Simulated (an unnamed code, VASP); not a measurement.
## HfO2 in VASP and in the unnamed code

```
Hf O
1.0
     3.56705    0.00000    0.00000
     0.00000    3.56705    0.00000
     0.00000    0.00000    5.16593
Hf O
2 4
Direct
  0.50000 0.50000 0.50000
  0.00000 0.00000 0.00000
  0.00000 0.50000 0.70010
  0.50000 0.00000 0.79990
  0.50000 0.00000 0.29990
  0.00000 0.50000 0.20010
```

Alike in both runs: functional PBEsol; k mesh 6 × 6 × 6; no spin polarisation.

The unnamed code relaxed the structure, and its values are those at the end. VASP's run is a single point on that final structure, the one shown.

|  | VASP | unnamed code |
| --- | --- | --- |
| version | VASP 6.6.1 | unnamed code |
| potentials or method | VASP PAW PBE potentials, release 64 (Hf_pv, O) | scalar-relativistic, plane waves, PAW |
| plane-wave cutoff (eV) | 520 | 420 |
| occupations | gaussian, width 0.01 eV | fixed |
| valence electrons in the cell | 44 | 76 |

The unnamed code gave:

| Item | Value |
| --- | --- |
| gap on the k mesh at the Fermi level (eV) | 4.57 |
| least direct gap on the mesh (eV) | 4.65 |
| pressure (GPa) | 0.0 |
| rms of the force components (eV/Å) | 0.000 |

Task: Estimate VASP's values.

Result: gap on the k mesh at the Fermi level (eV): 4.57; least direct gap on the mesh (eV): 4.65; pressure (GPa): -3.3; rms of the force components (eV/Å): 0.014.

VASP's potentials were made for PBE, not for PBEsol. VASP's potentials hold 44 valence electrons a cell and the unnamed code's 76, so a difference there can come from the potentials and not from the codes.

Neither program's run includes spin-orbit coupling.

Run times:

|  | VASP | unnamed code |
| --- | --- | --- |
| wall time | not given | 8.4 s |
| run on | 1 core | 1 thread |
| processor | AMD EPYC 9R45 (Zen 5) | Intel Xeon 6975P-C (Granite Rapids) |
| launch command | `mpirun -np 1 vasp_std > vasp.out` | `dft run input.yaml --threads 1 --pin off --max-ram 3072MiB --backend cpu --events-out ev --progress --plain --runs-dir out` |

Each run was timed once on a host shared with other jobs, which can slow it. The unnamed code's time covers its whole relaxation, of 2 steps. The unnamed code was a development build.
